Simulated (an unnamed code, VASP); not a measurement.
# P: VASP beside the unnamed code

File INCAR:

```
SYSTEM = P
ALGO = Normal
EDIFF = 1E-7
ENCUT = 520
GGA = PE
ISIF = 2
ISMEAR = -1
LASPH = .TRUE.
LCHARG = .TRUE.
LELF = .TRUE.
LREAL = .FALSE.
LVHAR = .TRUE.
LWAVE = .FALSE.
NBANDS = 12
NELM = 80
PREC = Accurate
SIGMA = 0.1
```

KPOINTS

```
k-points
0
G
  18 18 18
  0 0 0
```

File POSCAR:

```
P
1.0
   -2.2201846605      2.2201846605      1.1604790518
    2.2201846605     -2.2201846605      1.1604790518
    2.2201846605      2.2201846605     -1.1604790518
P
2
Direct
   -0.3750000000     -0.1250000000     -0.2500000000
    0.3750000000      0.1250000000      0.2500000000
```

Input for the unnamed code:

```yaml
crystal:
  lattice:
    - [-2.2201846605, 2.2201846605, 1.1604790518]
    - [2.2201846605, -2.2201846605, 1.1604790518]
    - [2.2201846605, 2.2201846605, -1.1604790518]
  atoms:
    - { symbol: P, position: [-0.375, -0.125, -0.25] }
    - { symbol: P, position: [0.375, 0.125, 0.25] }
kpoints:
  mp_grid: { grid: [18, 18, 18] }
scf:
  occupations: { method: fermi_dirac, width: 0.1 }
hamiltonian:
  xc: pbe
  pseudopotentials: { kind: nc }
output:
  forces: true
  stress: true
  eigenvalues: true
```

Change from the starting cell: volume scaled by 0.76, norm-conserving files.

Alike in both runs: task single point; functional PBE; k mesh 18 × 18 × 18; occupations fermi-dirac, width 0.1 eV; no spin polarisation.

|  | VASP | unnamed code |
| --- | --- | --- |
| version | VASP 6.6.1 | unnamed code |
| potentials or method | VASP PAW PBE potentials, release 64 (P) | scalar-relativistic |
| plane-wave cutoff (eV) | 520 | 599 |
| valence electrons in the cell | 10 | 10 |

```tsv
	VASP	unnamed code	unnamed code less VASP
pressure (GPa)	40.0	41.0	+0.95
traceless stress, the component that is largest in VASP (GPa)	-0.06	0.05	+0.117
```

Both programs put the cell under a high pressure, so it lies far from rest at this level. The functional is the same, so the differences come from potentials, cutoffs and numerics.

How long it took:

- unnamed code: 4.1 s of wall time on 1 thread of an Intel Xeon 6975P-C (Granite Rapids), started by `dft run input.yaml --threads 1 --pin off --max-ram 2048MiB --backend cpu --events-out ev --progress --plain --runs-dir out`.

Each run was timed once on a host shared with other jobs, which can slow it. A time includes anything else that the run computed. The unnamed code was a development build.
